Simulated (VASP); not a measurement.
Here is a VASP 6.6.1 calculation.

Contents of INCAR:

```
PREC = Accurate
ENCUT = 600
EDIFF = 1E-6
ISMEAR = 0
SIGMA = 0.1
LREAL = F
LASPH = T
NELM = 200
ALGO = Normal
ISIF = 2
LWAVE = F
LCHARG = F
ISPIN = 2
MAGMOM = 1 1 0 0 0 0
LORBIT = 11
LMAXMIX = 4
GGA = PE
NBANDS = 36
GGA_COMPAT = F
```

Contents of KPOINTS:

```
Automatic mesh
0
Gamma
  6 6 6
```

File POSCAR:

```
Ta2AlF3
1.0
    2.5460856543      1.4699832379      3.5850660495
   -2.5460856543      1.4699832379      3.5850660495
    0.0000000000     -2.9399664758      3.5850660495
Ta Al F
2 1 3
Direct
    0.8550610447      0.8550610447      0.8550610447
    0.1449389553      0.1449389553      0.1449389553
    0.5000000000      0.5000000000      0.5000000000
    0.5000000000      0.5000000000      0.0000000000
    0.0000000000      0.5000000000      0.5000000000
    0.5000000000      0.0000000000      0.5000000000
```

Potentials or basis: VASP PAW PBE potentials, release 64 (Ta_pv, Al, F).

Launch:

```sh
$ cat potpaw_PBE.64/Ta_pv/POTCAR potpaw_PBE.64/Al/POTCAR potpaw_PBE.64/F/POTCAR > POTCAR
$ mpirun -np 1 vasp_std > vasp.out
```

Problem. Predict the largest force.

Solution. 0.006 eV/Å.

Problem. Estimate the net moment.

Solution. 0.00 μB per cell.

Problem. Estimate the band gap on the k mesh.

Solution. Zero (filled and empty bands overlap).

Problem. Predict the pressure.

Solution. -0.5 GPa.

Forces in eV/Å, atoms in the order of the input:
```
Ta   0.000  0.000 -0.006
Ta   0.000  0.000  0.006
Al   0.000  0.000  0.000
F    0.000  0.000  0.000
F    0.000  0.000  0.000
F    0.000  0.000  0.000
```

Caveat: spin-orbit coupling is left out, which moves the levels of the heavy elements.

The PBE single point behind this (6 atoms in its input) took 5.9 min of wall time on one MPI rank of virtual AMD Turin. The host was shared with other jobs, which can slow a run.
